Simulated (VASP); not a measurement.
Runs of VASP 6.6.1 on Te. The structure is that of space group P6/mmm (No. 191), or close to it. The cells are those of the table. This isn't the form of Te at room conditions, which is trigonal, of chains.

| cell | k mesh | gap on the mesh (eV) | pressure (GPa) |
| --- | --- | --- | --- |
| a = 5.392, b = 5.392, c = 3.224 Å, angles 90.0, 90.0, 120.0°, 3 atoms | 9 × 9 × 13 | none | (b) |
| a = 5.600, b = 5.600, c = 3.348 Å, angles 90.0, 90.0, 120.0°, 3 atoms | 8 × 8 × 11 | none | -5.7 |
| a = 5.245, b = 5.245, c = 3.136 Å, angles 90.0, 90.0, 120.0°, 3 atoms | 8 × 8 × 11 | none | 6.7 |
| a = 5.392, b = 5.392, c = 3.224 Å, angles 90.0, 90.0, 120.0°, 3 atoms | 7 × 7 × 9 | none | 0.0 |
| a = 5.463, b = 5.463, c = 3.266 Å, angles 90.0, 90.0, 120.0°, 3 atoms | 8 × 8 × 11 | none | (a) |
| a = 5.392, b = 5.392, c = 3.224 Å, angles 90.0, 90.0, 120.0°, 3 atoms | 8 × 8 × 11 | none | 0.0 |
| a = 5.167, b = 5.167, c = 3.089 Å, angles 90.0, 90.0, 120.0°, 3 atoms | 8 × 8 × 11 | none | 11.4 |
| a = 5.533, b = 5.533, c = 3.308 Å, angles 90.0, 90.0, 120.0°, 3 atoms | 8 × 8 × 11 | none | -4.3 |

Alike in all rows: task single point; level LDA; potentials or basis VASP PAW LDA potentials, release 64 (Te); no spin polarisation; cutoff (eV) 520; smearing fermi-dirac 0.1 eV.

Question: Estimate the missing entries.

Answer: (a) -2.4; (b) 0.1.

Caveats: spin-orbit coupling is left out, which moves the levels of the heavy elements; the cell stands under tension (at least some runs); the cell stands under pressure (at least some runs).

A k mesh can miss the band edges, and the runs leave out spin-orbit coupling on Te.

A gap of «none» marks levels without a gap at the run's occupations.

Run times: 7 timed runs behind this (LDA single point; inputs of 3 atoms) needed 16 to 32 s of wall time each (median 22 s), on one MPI rank of Intel Xeon 6975P-C (Granite Rapids). Launch command: `mpirun -np 1 vasp_std > vasp.out`. The hosts were shared with other jobs.
